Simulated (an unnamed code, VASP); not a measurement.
## Two plane-wave programs on Pd3I

```
CELL_PARAMETERS angstrom
-2.13254 2.13254 3.84990
2.13254 -2.13254 3.84990
2.13254 2.13254 -3.84990
ATOMIC_POSITIONS crystal
I 0.00000 0.00000 0.00000
Pd 0.50000 0.50000 0.00000
Pd 0.25000 0.75000 0.50000
Pd 0.75000 0.25000 0.50000
```

Alike in both runs: task single point; functional PBE; k mesh 9 × 9 × 9; occupations fermi-dirac, width 0.05 eV; no spin polarisation.

|  | VASP | unnamed code |
| --- | --- | --- |
| version | VASP 6.6.1 | unnamed code |
| potentials or method | VASP PAW PBE potentials, release 64 (I, Pd) | unnamed-code PAW |
| plane-wave cutoff (eV) | 520 | 420 |
| valence electrons in the cell | 37 | 71 |

VASP gave:

* gap on the k mesh at the Fermi level (eV): none
* pressure (GPa): 1.9
* traceless stress, the component that is largest in VASP (GPa): -0.12

Which values does the unnamed code return?

gap on the k mesh at the Fermi level (eV): none; pressure (GPa): 2.1; traceless stress, the component that is largest in VASP (GPa): -0.10.

A gap of «none» marks a metal or a gap that the smearing closes. With one functional, cell and mesh, what is left measures potentials, basis and numerics. VASP's potentials hold 37 valence electrons a cell and the unnamed code's 71, so a difference there can come from the potentials and not from the codes.

Spin-orbit coupling is off throughout.

Time and hardware:

|  | VASP | unnamed code |
| --- | --- | --- |
| wall time | not given | 6.9 s |
| run on | 1 core | 2 threads |
| processor | Intel Xeon Platinum 8559C (Emerald Rapids) | Arm Neoverse V2 |
| launch command | `mpirun -np 1 vasp_std > vasp.out` | `dft run input.yaml --threads 2 --pin off --max-ram 5120MiB --backend cpu --events-out ev --progress --plain --runs-dir out` |

Each run was timed once on a shared host, so it is rough. A run may also have computed things that aren't shown. The unnamed code was a development build.
